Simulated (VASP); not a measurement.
# LaSc3F2 (P4mm) in VASP: a series of runs, part 2 of 2

VASP 6.6.1. Earlier steps stand in the parts before.

## (3) Single point, PBE

This run uses another cell than the first one, of 23.25 Å³/atom.

Input file INCAR:

```
ALGO = Normal
EDIFF = 1E-6
ENCUT = 600
GGA = PE
GGA_COMPAT = F
ISIF = 2
ISMEAR = 0
LASPH = T
LCHARG = F
LMAXMIX = 6
LREAL = F
LWAVE = F
NBANDS = 38
NELM = 200
PREC = Accurate
SIGMA = 0.2
```

Input file KPOINTS:

```
k-points
0
Gamma
  3 3 3
```

Input file POSCAR:

```
LaSc3F2
1.0
    4.4609183171      0.0000000000      0.0000000000
    0.0000000000      4.4609183171      0.0000000000
    0.0000000000      0.0000000000      7.0093429520
La Sc F
1 3 2
Direct
    0.0000000000      0.0000000000      0.4029334284
    0.5000000000      0.5000000000      0.5308132456
    0.5000000000      0.0000000000      0.8691109014
    0.0000000000      0.5000000000      0.8691109014
    0.0000000000      0.0000000000      1.0704486881
    0.0000000000      0.0000000000      0.7580762551
```

Potentials or basis: VASP PAW PBE potentials, release 64 (La, Sc_sv, F).

The run is started by

```sh
$ cat potpaw_PBE.64/La/POTCAR potpaw_PBE.64/Sc_sv/POTCAR potpaw_PBE.64/F/POTCAR > POTCAR
$ mpirun -np 1 vasp_std > vasp.out
```

OUTCAR:

```text
EDIFF = 1E-6
   ENCUT = 600
   GGA = PE
   ISIF = 2
   ISMEAR = 0
   LASPH = T
   LREAL = F
   NELM = 200
   PREC = Accurate

 ion  position               nearest neighbor table
   1  0.000  0.000  0.403-   5 2.33   6 2.49   2 3.28   2 3.28   2 3.28   2 3.28
   2  0.500  0.500  0.531-   3 3.26   4 3.26   3 3.26   4 3.26   1 3.28   1 3.28   1 3.28   1 3.28

   3  0.500  0.000  0.869-   6 2.36   6 2.36   5 2.64   5 2.64   4 3.15   4 3.15   4 3.15   4 3.15
                             2 3.26   2 3.26
   4  0.000  0.500  0.869-   6 2.36   6 2.36   5 2.64   5 2.64   3 3.15   3 3.15   3 3.15   3 3.15
                             2 3.26   2 3.26
   5  0.000  0.000  0.070-   1 2.33   3 2.64   4 2.64   4 2.64   3 2.64
   6  0.000  0.000  0.758-   3 2.36   4 2.36   4 2.36   3 2.36   1 2.49

  LATTYP: Found a simple tetragonal cell.
 ALAT       =     4.4609183171
 C/A-ratio  =     1.5712780315

  Lattice vectors:

 A1 = (   4.4609183171,   0.0000000000,   0.0000000000)
 A2 = (   0.0000000000,   4.4609183171,   0.0000000000)
 A3 = (   0.0000000000,   0.0000000000,   7.0093429520)

Analysis of symmetry for initial positions (statically):
=====================================================================
 Subroutine PRICEL returns:
 Original cell was already a primitive cell.

 Routine SETGRP: Setting up the symmetry group for a
 simple tetragonal supercell.

 Subroutine GETGRP returns: Found  8 space group operations
 (whereof  8 operations were pure point group operations)
 out of a pool of 16 trial point group operations.

The static configuration has the point symmetry C_4v.

Analysis of symmetry for dynamics (positions and initial velocities):
=====================================================================
 Subroutine PRICEL returns:
 Original cell was already a primitive cell.

 Routine SETGRP: Setting up the symmetry group for a
 simple tetragonal supercell.

 Subroutine GETGRP returns: Found  8 space group operations
[... 114 lines left out ...]
  Fermi-wavevector in a.u.,A,eV,Ry     =   1.221918  2.309091 20.314650  1.493085
  Thomas-Fermi vector in A             =   2.357084
   LORBIT       =      0    0 simple, 1 ext, 2 COOP (PROOUT), +10 PAW based schemes
   GGA     = PE    functional components
   LHFCALC =     F    Hartree Fock is set to
   AEXX    =    0.0000 exact exchange contribution
   IVDW    =     0    specifies the selected vdW correction
   LEPSILON=     F    determine dielectric tensor
   LRPA    =     F    only Hartree local field effects (RPA)
 non-spin polarized calculation
 Gauss-broadening in eV      SIGMA  =   0.20
  energy-cutoff  :      600.00
  volume of cell :      139.48
 maximum number of plane-waves:      4670
 NGX is ok and might be reduce to    36

 number of electron      57.9999998 magnetization

 Free energy of the ion-electron system (eV)
  ---------------------------------------------------
  ext. energy  EPLUGINS =         0.00000000
  ---------------------------------------------------
  free energy    TOTEN  =       -34.18198005 eV

  energy without entropy =      -33.95772064  energy(sigma->0) =      -34.06985034

 E-fermi :   4.6195     XC(G=0):  -9.3497

 val. band max:        4.5509097117   @ k =   0.3333   0.0000   0.3333
 cond. band min:       4.6788799294   @ k =   0.3333   0.3333   0.0000
 fundamental gap:      0.1279702177
 Fermi energy:         4.6194667603

 k-point     1 :       0.0000    0.0000    0.0000
  band No.  band energies     occupation
      1     -45.5645      2.00000
      2     -45.5024      2.00000
      3     -45.0638      2.00000
      4     -28.3398      2.00000
      5     -24.3578      2.00000
      6     -24.3578      2.00000
[... 235 lines left out ...]
     37       6.2842      0.00000
     38       6.3870      0.00000

------------------------ aborting loop because EDIFF is reached ----------------------------------------

  FORCE on cell =-STRESS in cart. coord.  units (eV):
  Direction    XX          YY          ZZ          XY          YZ          ZX
  --------------------------------------------------------------------------------------
  -------------------------------------------------------------------------------------
  Total       -0.3608087     -0.3608087     -0.1004539      0.0000000      0.0000000     -0.0000000
  in kB       -4.1444003     -4.1444003     -1.1538557      0.0000000      0.0000000     -0.0000000
  external PRESSURE =      -3.1475521 kB  Pullay stress =       0.0000000 kB

 VOLUME and BASIS-vectors are now :
 -----------------------------------------------------------------------------
  energy-cutoff  :      600.00
  volume of cell :      139.48
      direct lattice vectors                 reciprocal lattice vectors
     4.460918317  0.000000000  0.000000000     0.224169090  0.000000000  0.000000000
     0.000000000  4.460918317  0.000000000     0.000000000  0.224169090  0.000000000
     0.000000000  0.000000000  7.009342952     0.000000000  0.000000000  0.142666725

 POSITION                                       TOTAL-FORCE (eV/Angst)
 -----------------------------------------------------------------------------------
      0.00000      0.00000      2.82430         0.000000      0.000000      0.061274
      2.23046      2.23046      3.72065        -0.000000     -0.000000      0.049093
      2.23046      0.00000      6.09190        -0.000000      0.000000     -0.011929
      0.00000      2.23046      6.09190         0.000000      0.000000     -0.011929
      0.00000      0.00000      0.49380         0.000000      0.000000     -0.031582
      0.00000      0.00000      5.31362        -0.000000      0.000000     -0.054927
 -----------------------------------------------------------------------------------
    total drift:                                0.000000      0.000000     -0.000665

  FREE ENERGIE OF THE ION-ELECTRON SYSTEM (eV)
  ---------------------------------------------------
  free  energy   TOTEN  =       -34.1819800541 eV

  energy  without entropy=      -33.9577206351  energy(sigma->0) =      -34.06985034
```

OSZICAR:

```text
N       E                     dE             d eps       ncg     rms          rms(c)
DAV:   1     0.113231370441E+04    0.11323E+04   -0.26281E+04   456   0.217E+03
DAV:   2     0.172207440781E+03   -0.96011E+03   -0.93622E+03   672   0.660E+02
DAV:   3    -0.190208131538E+02   -0.19123E+03   -0.18674E+03   792   0.339E+02
DAV:   4    -0.389487000564E+02   -0.19928E+02   -0.18928E+02   800   0.951E+01
DAV:   5    -0.404365797504E+02   -0.14879E+01   -0.14103E+01   776   0.221E+01    0.135E+01
DAV:   6    -0.371437564499E+02    0.32928E+01   -0.87833E+01   688   0.553E+01    0.820E+00
DAV:   7    -0.348639901972E+02    0.22798E+01   -0.24496E+01   794   0.291E+01    0.557E+00
DAV:   8    -0.344410357814E+02    0.42295E+00   -0.56825E+00   720   0.119E+01    0.361E+00
DAV:   9    -0.342902002520E+02    0.15084E+00   -0.31090E+00   752   0.764E+00    0.231E+00
DAV:  10    -0.343487116940E+02   -0.58511E-01   -0.36033E+00   784   0.784E+00    0.255E+00
DAV:  11    -0.341806589919E+02    0.16805E+00   -0.10585E+00   754   0.443E+00    0.531E-01
DAV:  12    -0.341819647709E+02   -0.13058E-02   -0.83143E-02   848   0.174E+00    0.243E-01
DAV:  13    -0.341821732445E+02   -0.20847E-03   -0.51298E-03   808   0.517E-01    0.138E-01
DAV:  14    -0.341819826631E+02    0.19058E-03   -0.18199E-03   808   0.219E-01    0.328E-02
DAV:  15    -0.341819878803E+02   -0.52171E-05   -0.14475E-04   840   0.861E-02    0.227E-02
DAV:  16    -0.341819807128E+02    0.71675E-05   -0.12347E-04   776   0.458E-02    0.654E-03
DAV:  17    -0.341819799474E+02    0.76539E-06   -0.14526E-05   656   0.253E-02    0.217E-03
DAV:  18    -0.341819800541E+02   -0.10673E-06   -0.10747E-06   408   0.111E-02
   1 F= -.34181980E+02 E0= -.34069850E+02  d E =-.224259E+00
```

Run time: 60 s. Hardware: 1 thread of Intel Xeon 8481C, shared host; peak memory 0.28 GiB.

Results:

- Free energy: -34.1820 eV
- Pressure: -0.3 GPa
- Largest force: 0.061 eV/Å
- Band gap on the k mesh: 0.13 eV (least direct gap 0.14 eV)

Forces on the atoms (eV/Å):
```
La   0.000  0.000  0.061
Sc   0.000  0.000  0.049
Sc   0.000  0.000 -0.012
Sc   0.000  0.000 -0.012
F    0.000  0.000 -0.032
F    0.000  0.000 -0.055
```

Stress tensor (GPa, compression positive):
```
-0.41  0.00  0.00
 0.00 -0.41  0.00
 0.00  0.00 -0.12
```

Caveat: the k points lie up to 0.47 Å⁻¹ apart; spin-orbit coupling is left out, which moves the levels of the heavy elements. A k mesh can miss the band edges.

The gap in the log of VASP goes by the Fermi energy; the results here count the filled bands.